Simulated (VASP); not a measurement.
Wanted: the native input for a VASP 6.6.1 run.

| Quantity | Value |
| --- | --- |
| Task | single point |
| Functional | PBE |
| Potentials or basis | VASP PAW PBE potentials, release 64 (Sb) |
| Cutoff | 400 eV |
| k mesh | 10 × 10 × 1 |
| Occupations | fermi-dirac, width 0.05 eV |
| Spin | non-collinear spin, zero start, spin-orbit coupling |
| Starting moments | [[0.0, 0.0, 0.0]] μB |
| Dipole correction | yes |
| Further INCAR settings | ALGO = Normal; EDIFF = 1e-06; NBANDS = 16; NELMDL = -8 |

The structure of Sb lies in POSCAR:

```
Sb
1.0
    2.9729417512      0.0000000000      0.0000000000
    0.0000000000      2.9729417512      0.0000000000
    0.0000000000      0.0000000000     16.0000000000
Sb
1
Direct
    0.0000000000      0.0000000000      0.5000000000
```

The input as run:

INCAR

```
SYSTEM = Sb
  ALGO = Normal
  DIPOL = 0.5 0.5 0.500
  EDIFF = 1E-6
  ENCUT = 400
  GGA = PE
  GGA_COMPAT = .FALSE.
  IDIPOL = 3
  ISIF = 2
  ISMEAR = -1
  LASPH = .TRUE.
  LCHARG = .FALSE.
  LDIPOL = .TRUE.
  LORBIT = 11
  LORBMOM = .TRUE.
  LREAL = .FALSE.
  LSORBIT = .TRUE.
  LWAVE = .FALSE.
  MAGMOM = 0 0 0
  NBANDS = 16
  NELM = 200
  NELMDL = -8
  PREC = Accurate
  SIGMA = 0.05
```

KPOINTS

```
k-points
0
G
  10 10 1
  0 0 0
```

Potentials or basis: VASP PAW PBE potentials, release 64 (Sb).

Run with:

```bash
$ cat potpaw_PBE.64/Sb/POTCAR > POTCAR
$ mpirun -np 1 vasp_ncl > vasp.out
```

Results of the run:

| Item | Value |
| --- | --- |
| Net moment | 0.00 μB per cell |
| Valence electrons inside the program's atomic spheres | Sb 2.37 |

It took 70 s on 1 thread of Intel Xeon 8481C, with other jobs on the host, peak memory 0.37 GiB.
